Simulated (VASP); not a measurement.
# ScAl2N3: single point with PBE

The system is ScAl2N3.

```
Sc Al N
1.0
     4.21013    0.00000    0.00000
    -2.10506    3.64608    0.00000
     0.00000    0.00000    8.45988
Sc Al N
1 2 3
Direct
  0.00000 0.00000 0.00000
  0.00000 0.00000 0.65845
  0.00000 0.00000 0.34155
  0.50000 0.00000 0.00000
  0.00000 0.50000 0.00000
  0.50000 0.50000 0.00000
```

The cell was generated, and may not be a known phase.

```
Program             : VASP 6.6.1
Task                : single point
Functional          : PBE
Potentials or basis : VASP PAW PBE potentials, release 64 (Sc_sv, Al, N)
Cutoff              : 600 eV
k mesh              : 4 × 4 × 2
Occupations         : gaussian, width 0.15 eV
Spin                : no spin polarisation
```

```
Pressure               : 0.2 GPa
Largest force          : 0.008 eV/Å
Band gap on the k mesh : zero (bands 16 and 17 overlap by 1.45 eV)
```

Forces on the atoms (eV/Å):
```
Sc   0.000  0.000  0.000
Al   0.000  0.000  0.008
Al   0.000  0.000 -0.008
N    0.000  0.000  0.000
N    0.000  0.000  0.000
N    0.000  0.000  0.000
```

Stress tensor (GPa, compression positive):
```
 0.38  0.00  0.00
 0.00  0.38  0.00
 0.00  0.00 -0.11
```

Levels at points of the mesh, in eV from the Fermi level:
| k point | band 13 | band 14 | band 15 | band 16 | band 17 | band 18 | band 19 | band 20 |
| --- | --- | --- | --- | --- | --- | --- | --- | --- |
| (0.00, 0.00, 0.00) | -1.92 | -0.76 | 0.39 | 0.39 | 2.53 | 3.14 | 3.14 | 3.29 |
| (0.50, 0.00, 0.00) | -1.07 | -0.74 | -0.60 | -0.39 | -0.37 | -0.03 | 0.23 | 1.66 |
| (0.00, 0.00, 0.50) | -2.97 | 0.39 | 0.39 | 1.07 | 2.53 | 2.55 | 2.73 | 2.73 |
| (0.50, 0.00, 0.50) | -1.50 | -0.72 | -0.72 | -0.39 | -0.39 | 0.23 | 1.01 | 1.44 |

Wall time 68 s on 1 thread of Intel(R) Xeon(R) Processor (Emerald Rapids) (shared host), peak memory 0.29 GiB.

Caveat: the k points lie up to 0.43 Å⁻¹ apart, too coarse for converged energies and pressures of a metal.
